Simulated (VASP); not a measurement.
# CoSn2 (I4/mcm) in VASP: further runs, part 2 of 3

VASP 6.6.1.

## Step 3: Relaxation of cell and atoms, PBEsol, target pressure 12 GPa, at which the enthalpy is minimised

This run uses another cell than the first one, of 16.28 Å³/atom.

Input file INCAR:

```
SYSTEM = CoSn2
ALGO     = Fast           ! electronic algorithm
EDIFF    = 1E-7           ! SCF threshold, eV
EDIFFG   = -0.008         ! ionic threshold
ENCUT    = 600            ! plane-wave cutoff, eV
GGA      = PS             ! functional
IBRION   = 2              ! ionic algorithm
ISIF     = 3              ! what is computed and relaxed
ISMEAR   = 0              ! smearing method
LASPH    = .TRUE.         ! aspherical terms in the spheres
LCHARG   = .FALSE.        ! write CHGCAR
LREAL    = .FALSE.        ! projectors in reciprocal space
LWAVE    = .FALSE.        ! write WAVECAR
NELM     = 60             ! most SCF steps
NSW      = 70             ! ionic steps
PREC     = Accurate       ! precision mode
PSTRESS  = 120.0        
SIGMA    = 0.1            ! smearing width, eV
```

Input file KPOINTS:

```
k-points
0
G
  8 8 8
  0 0 0
```

Input file POSCAR:

```
CoSn2
1.0
   -3.0524380672      3.0524380672      2.6214042099
    3.0524380672     -3.0524380672      2.6214042099
    3.0524380672      3.0524380672     -2.6214042099
Co Sn
2 4
Direct
    0.2500000000      0.2500000000      0.0000000000
    0.7500000000      0.7500000000      0.0000000000
    0.6659958460      0.1659958460      0.8319916920
    0.1659958460      0.3340041540      0.5000000000
    0.3340041540      0.8340041540      0.1680083080
    0.8340041540      0.6659958460      0.5000000000
```

Potentials or basis: VASP PAW PBE potentials, release 64 (Co, Sn_d).

On the command line:

```sh
$ cat potpaw_PBE.64/Co/POTCAR potpaw_PBE.64/Sn_d/POTCAR > POTCAR
$ mpirun -np 1 vasp_std > vasp.out
```

Run time: 15 min. Hardware: 1 thread of AMD EPYC 9R45 (Zen 5), shared host; peak memory 0.39 GiB.

It converged, with:

```
Free energy                                                : -33.0059 eV
Relaxed volume                                             : 16.33 Å³/atom
Relaxed cell                                               : a = 5.056 Å, b = 5.056 Å, c = 5.056 Å, α = 105.60°, β = 105.60°, γ = 117.52°
Space group after relaxing (to 0.1 Å)                      : I4/mcm (No. 140)
Energy change on relaxing (the run minimises the enthalpy) : -4.0 meV/atom
Ionic steps                                                : 6
Pressure after relaxing                                    : 12.0 GPa
Band gap on the k mesh                                     : zero (bands 37 and 38 overlap by 1.84 eV)
```

The path:
```csv
step,energy change (eV),largest force (eV/Å),pressure (GPa),volume (Å³)
1,0.0000,0.0537,12.60,97.70
2,-0.0640,0.0104,11.01,98.56
3,-0.0286,0.0353,11.90,98.07
4,-0.0275,0.0359,11.95,98.06
5,-0.0253,0.0143,11.99,98.02
6,-0.0239,0.0003,12.01,98.00
```

Final structure:
```yaml
crystal:
  lattice:
    - [-3.05669, 3.05669, 2.62228]
    - [3.05669, -3.05669, 2.62228]
    - [3.05669, 3.05669, -2.62228]
  atoms:
    - { symbol: Co, position: [0.25000, 0.25000, 0.00000] }
    - { symbol: Co, position: [0.75000, 0.75000, 0.00000] }
    - { symbol: Sn, position: [0.66556, 0.16556, 0.83112] }
    - { symbol: Sn, position: [0.16556, 0.33444, 0.50000] }
    - { symbol: Sn, position: [0.33444, 0.83444, 0.16888] }
    - { symbol: Sn, position: [0.83444, 0.66556, 0.50000] }
```

Levels at points of the mesh, in eV from the Fermi level:
```csv
k point,band 33,band 34,band 35,band 36,band 37,band 38,band 39,band 40,band 41,band 42
"(0.00, 0.00, 0.00)",-2.23,-1.53,-1.31,-1.16,-0.67,-0.67,0.51,0.61,0.70,0.70
"(0.50, 0.00, 0.00)",-1.18,-1.18,-0.82,-0.82,0.24,0.24,2.30,2.30,3.53,3.53
"(0.50, 0.50, 0.00)",-1.64,-1.28,-1.20,-0.80,-0.66,0.83,0.99,1.79,3.32,4.00
"(0.50, 0.50, 0.50)",-1.02,-0.79,-0.79,0.29,0.58,1.75,2.77,2.77,2.91,3.33
```

Caveat: the cell is relaxed towards a set pressure, so the run minimises the enthalpy, not the energy; the PAW data sets were made with another functional, which shifts forces and pressure a little; spin-orbit coupling is left out, which moves the levels of the heavy elements; the run has no spin polarisation.

## Step 4: Relaxation of cell and atoms, PBEsol, target pressure 4 GPa, at which the enthalpy is minimised

This run uses another cell than the first one, of 17.18 Å³/atom.

Input file INCAR:

```
SYSTEM = CoSn2
PREC = Accurate
ENCUT = 600
EDIFF = 1E-6
ISMEAR = 0
SIGMA = 0.1
LREAL = .FALSE.
LASPH = .TRUE.
NELM = 80
ALGO = Fast
ISIF = 3
LWAVE = .FALSE.
LCHARG = .FALSE.
GGA = PS
IBRION = 2
NSW = 70
EDIFFG = -0.008
PSTRESS = 40.0
```

Input file KPOINTS:

```
regular mesh
0
G
  8 8 8
  0 0 0
```

Input file POSCAR:

```
CoSn2
1.0
   -3.1069744457      3.1069744457      2.6697751583
    3.1069744457     -3.1069744457      2.6697751583
    3.1069744457      3.1069744457     -2.6697751583
Co Sn
2 4
Direct
    0.2500000000      0.2500000000      0.0000000000
    0.7500000000      0.7500000000      0.0000000000
    0.6662315288      0.1662315288      0.8324630576
    0.1662315288      0.3337684712      0.5000000000
    0.3337684712      0.8337684712      0.1675369424
    0.8337684712      0.6662315288      0.5000000000
```

Potentials or basis: VASP PAW PBE potentials, release 64 (Co, Sn_d).

On the command line:

```sh
$ cat potpaw_PBE.64/Co/POTCAR potpaw_PBE.64/Sn_d/POTCAR > POTCAR
$ mpirun -np 1 vasp_std > vasp.out
```

OUTCAR:

```text
SYSTEM = CoSn2
   PREC = Accurate
   ENCUT = 600
   EDIFF = 1E-6
   ISMEAR = 0
   LREAL = .FALSE.
   LASPH = .TRUE.
   NELM = 80
   ISIF = 3
   GGA = PS
   IBRION = 2
   NSW = 70
   EDIFFG = -0.008
   PSTRESS = 40.0

 ion  position               nearest neighbor table
   1  0.250  0.250  0.000-   2 2.67   2 2.67   5 2.67   3 2.67   6 2.67   4 2.67   6 2.67   4 2.67
                             3 2.67   5 2.67
   2  0.750  0.750  0.000-   1 2.67   1 2.67   5 2.67   3 2.67   6 2.67   6 2.67   4 2.67   4 2.67
                             5 2.67   3 2.67
   3  0.666  0.166  0.832-   1 2.67   2 2.67   1 2.67   2 2.67   5 2.92   5 3.05   5 3.05   4 3.28
                             6 3.28   6 3.28   4 3.28   4 3.38   6 3.38   6 3.38   4 3.38
   4  0.166  0.334  0.500-   2 2.67   1 2.67   1 2.67   2 2.67   6 2.92   6 3.05   6 3.05   5 3.28
                             3 3.28   5 3.28   3 3.28   3 3.38   5 3.38   5 3.38   3 3.38
   5  0.334  0.834  0.168-   1 2.67   2 2.67   1 2.67   2 2.67   3 2.92   3 3.05   3 3.05   6 3.28
                             4 3.28   6 3.28   4 3.28   6 3.38   4 3.38   4 3.38   6 3.38
   6  0.834  0.666  0.500-   1 2.67   2 2.67   2 2.67   1 2.67   4 2.92   4 3.05   4 3.05   5 3.28
                             3 3.28   5 3.28   3 3.28   3 3.38   5 3.38   3 3.38   5 3.38

  LATTYP: Found a body centered tetragonal cell.
 ALAT       =     6.2139488914
 C/A-ratio  =     0.8592845564

[... 200 lines left out ...]
  -------------------------------------------------------------------------------------
  Total        2.6301752      2.6301752      2.6187886      0.0000000     -0.0000000      0.0000000
  in kB       40.8775843     40.8775843     40.7006164      0.0000000     -0.0000000      0.0000000
  external PRESSURE =       0.8185950 kB  Pullay stress =      40.0000000 kB
[... 113 lines left out ...]
--------------------------------------- Ionic step        4  -------------------------------------------

 number of electron      73.9999980 magnetization

 Free energy of the ion-electron system (eV)
  ---------------------------------------------------
  ext. energy  EPLUGINS =         0.00000000
  ---------------------------------------------------
  free energy    TOTEN  =       -33.25993310 eV

  energy without entropy =      -33.24464028  energy(sigma->0) =      -33.25228669

 E-fermi :  11.3407     XC(G=0): -12.2677

 val. band max:       11.3180490662   @ k =  -0.2500   0.3750   0.2500
 cond. band min:      11.3447259640   @ k =  -0.2500   0.2500   0.1250
 fundamental gap:      0.0266768978
 Fermi energy:        11.3407101626

 k-point     1 :       0.0000    0.0000    0.0000
  band No.  band energies     occupation
      1     -10.2040      2.00000
      2     -10.1787      2.00000
      3     -10.1478      2.00000
      4     -10.1478      2.00000
      5     -10.1461      2.00000
      6     -10.1455      2.00000
[... 1117 lines left out ...]
     43      15.5377      0.00000
     44      15.5379      0.00000

 [... further k-points ...]

------------------------ aborting loop because EDIFF is reached ----------------------------------------

  FORCE on cell =-STRESS in cart. coord.  units (eV):
  Direction    XX          YY          ZZ          XY          YZ          ZX
  --------------------------------------------------------------------------------------
  -------------------------------------------------------------------------------------
  Total        2.5437120      2.5437120      2.5307857      0.0000000      0.0000000     -0.0000000
  in kB       39.4894089     39.4894089     39.2887358      0.0000000      0.0000000     -0.0000000
  external PRESSURE =      -0.5774821 kB  Pullay stress =      40.0000000 kB
[... 25 lines left out ...]
  energy  without entropy=      -33.2446402799  energy(sigma->0) =      -33.25228669

  enthalpy is  TOTEN    =       -30.6833313104 eV   P V=        2.5766017932

 reached required accuracy - stopping structural energy minimisation
```

It took 8.8 min on 1 thread of AMD EPYC 9R45 (Zen 5), shared host; peak memory 0.4 GiB.

What came out:

| Quantity | Value |
| --- | --- |
| Free energy | -33.2599 eV |
| Relaxed volume | 17.20 Å³/atom |
| Relaxed cell | a = 5.143 Å, b = 5.143 Å, c = 5.143 Å, α = 105.64°, β = 105.64°, γ = 117.44° |
| Space group after relaxing (to 0.1 Å) | I4/mcm (No. 140) |
| Energy change on relaxing (the run minimises the enthalpy) | -0.5 meV/atom |
| Ionic steps | 4 |
| Pressure after relaxing | 3.9 GPa |
| Largest force after relaxing | 0.007 eV/Å |
| Band gap on the k mesh | zero (bands 37 and 38 overlap by 1.76 eV) |

Forces on the atoms (eV/Å):
```
Co   0.000  0.000  0.000
Co   0.000  0.000  0.000
Sn  -0.005 -0.005  0.000
Sn   0.005 -0.005  0.000
Sn   0.005  0.005  0.000
Sn  -0.005  0.005  0.000
```

Step by step:
```
step  energy change (eV)  largest force (eV/Å)  pressure (GPa)  volume (Å³)
   1              0.0000                0.0195            4.08       103.09
   2             -0.0033                0.0055            3.91       103.22
   3             -0.0027                0.0119            3.99       103.19
   4             -0.0030                0.0073            3.94       103.20
```

Final structure:
```yaml
crystal:
  lattice:
    - [-3.10822, 3.10822, 2.67063]
    - [3.10822, -3.10822, 2.67063]
    - [3.10822, 3.10822, -2.67063]
  atoms:
    - { symbol: Co, position: [0.25000, 0.25000, 0.00000] }
    - { symbol: Co, position: [0.75000, 0.75000, 0.00000] }
    - { symbol: Sn, position: [0.66614, 0.16614, 0.83227] }
    - { symbol: Sn, position: [0.16614, 0.33386, 0.50000] }
    - { symbol: Sn, position: [0.33386, 0.83386, 0.16773] }
    - { symbol: Sn, position: [0.83386, 0.66614, 0.50000] }
```

Levels at points of the mesh, in eV from the Fermi level:
```tsv
k point	band 35	band 36	band 37	band 38	band 39	band 40
(0.00, 0.00, 0.00)	-1.21	-1.10	-0.62	-0.62	0.45	0.57
(0.50, 0.00, 0.00)	-0.76	-0.76	0.23	0.23	2.10	2.10
(0.50, 0.50, 0.00)	-1.12	-0.74	-0.62	0.77	0.90	1.56
(0.50, 0.50, 0.50)	-0.73	0.28	0.37	1.70	2.74	2.74
```

Caveat: the cell is relaxed towards a set pressure, so the run minimises the enthalpy, not the energy; the PAW data sets were made with another functional, which shifts forces and pressure a little; spin-orbit coupling is left out, which moves the levels of the heavy elements; the run has no spin polarisation. Spin polarisation is off, so any magnetic state and its effect on volume and gap are missing.

(Continued in part 3 of 3.)

The gap in the log of VASP goes by the Fermi energy; the results here count the filled bands.